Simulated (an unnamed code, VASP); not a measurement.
**One calculation of MgZn4O, two programs**

Contents of INCAR:

```
SYSTEM = MgZn4O
PREC     = Accurate       ! precision mode
ENCUT    = 600            ! plane-wave cutoff, eV
EDIFF    = 1E-6           ! SCF threshold, eV
ISMEAR   = 0              ! smearing method
SIGMA    = 0.2            ! smearing width, eV
LREAL    = .False.        ! projectors in reciprocal space
LASPH    = .True.         ! aspherical terms in the spheres
NELM     = 60             ! most SCF steps
ALGO     = Normal         ! electronic algorithm
ISIF     = 3              ! what is computed and relaxed
LWAVE    = .False.        ! write WAVECAR
LCHARG   = .False.        ! write CHGCAR
GGA      = PE             ! functional
IBRION   = 2              ! ionic algorithm
NSW      = 36             ! ionic steps
EDIFFG   = -0.08          ! ionic threshold
```

The input KPOINTS:

```
Automatic mesh
0
Gamma
  4 4 4
  0 0 0
```

POSCAR

```
MgZn4O
1.0
    2.7180994300     -4.6424698100      0.0000000000
    2.7180994300      4.6424698100      0.0000000000
   -1.9360911900      0.0000000000      3.9800900400
Mg Zn O
1 4 1
Direct
    0.0000000000      0.0000000000      0.5000000000
    0.0000000000      0.0000000000      0.0000000000
    0.7159208900      0.2840791100      0.0000000000
    0.2840791100      0.7159208900      0.0000000000
    0.5000000000      0.5000000000      0.0000000000
    0.5000000000      0.5000000000      0.5000000000
```

Input for the unnamed code:

```yaml
crystal:
  lattice:
    - [2.71809943, -4.64246981, 0.0]
    - [2.71809943, 4.64246981, 0.0]
    - [-1.93609119, 0.0, 3.98009004]
  atoms:
    - { symbol: Mg, position: [0.0, 0.0, 0.5] }
    - { symbol: Zn, position: [0.0, 0.0, 0.0] }
    - { symbol: Zn, position: [0.71592089, 0.28407911, 0.0] }
    - { symbol: Zn, position: [0.28407911, 0.71592089, 0.0] }
    - { symbol: Zn, position: [0.5, 0.5, 0.0] }
    - { symbol: O, position: [0.5, 0.5, 0.5] }
basis:
  ecutwfc: 420
kpoints:
  mp_grid: { grid: [4, 4, 4] }
hamiltonian:
  xc: pbe
scf:
  occupations: { method: gaussian, width: 0.2 }
  lower_state_search: "off"
output:
  forces: true
  stress: true
  eigenvalues: true
relax:
  adjacent_minimum: "off"
  f_tol: 0.08
  max_steps: 16
  cell: { stress_tol: 0.8 }
```

Alike in both runs: task relaxation of cell and atoms; functional PBE; k mesh 4 × 4 × 4; occupations gaussian, width 0.2 eV; no spin polarisation.

|  | VASP | unnamed code |
| --- | --- | --- |
| version | VASP 6.6.1 | unnamed code |
| potentials or method | VASP PAW PBE potentials, release 64 (Mg, Zn, O), cutoff 600 eV | scalar-relativistic, plane waves, PAW |
| valence electrons in the cell | 56 | 64 |

The unnamed code gave:

- gap on the k mesh at the Fermi level, each at its own relaxed structure (eV): none
- relaxed volume (Å³/atom): 19.83
- relaxed cell length with the largest relative difference (Å): 5.817

What did VASP give for the same quantities?

gap on the k mesh at the Fermi level, each at its own relaxed structure (eV): none; relaxed volume (Å³/atom): 19.69; relaxed cell length with the largest relative difference (Å): 5.770.

A gap of «none» marks a metal or a gap that the smearing closes. VASP's potentials hold 56 valence electrons a cell and the unnamed code's 64, so a difference there can come from the potentials and not from the codes.

The k mesh is coarse, so the values compare programs but aren't converged. Noted on VASP's run: the volume moved by over 15 %.

How long it took:

|  | unnamed code | VASP |
| --- | --- | --- |
| wall time | 221 s | not given |
| run on | 1 thread | 1 core |
| processor | Intel Xeon at 2.5 GHz (Skylake/Cascade Lake) | AMD EPYC 9R45 (Zen 5) |
| launch command | `dft run input.yaml --threads 1 --pin off --max-ram 2560MiB --backend cpu --events-out ev --progress --plain --runs-dir out` | `mpirun -np 1 vasp_std > vasp.out` |

Each time is that of a single run on a shared host, so it is rough. The unnamed code's time covers its whole relaxation, of 12 steps. The unnamed code was a development build. These times show the scale of the cost.
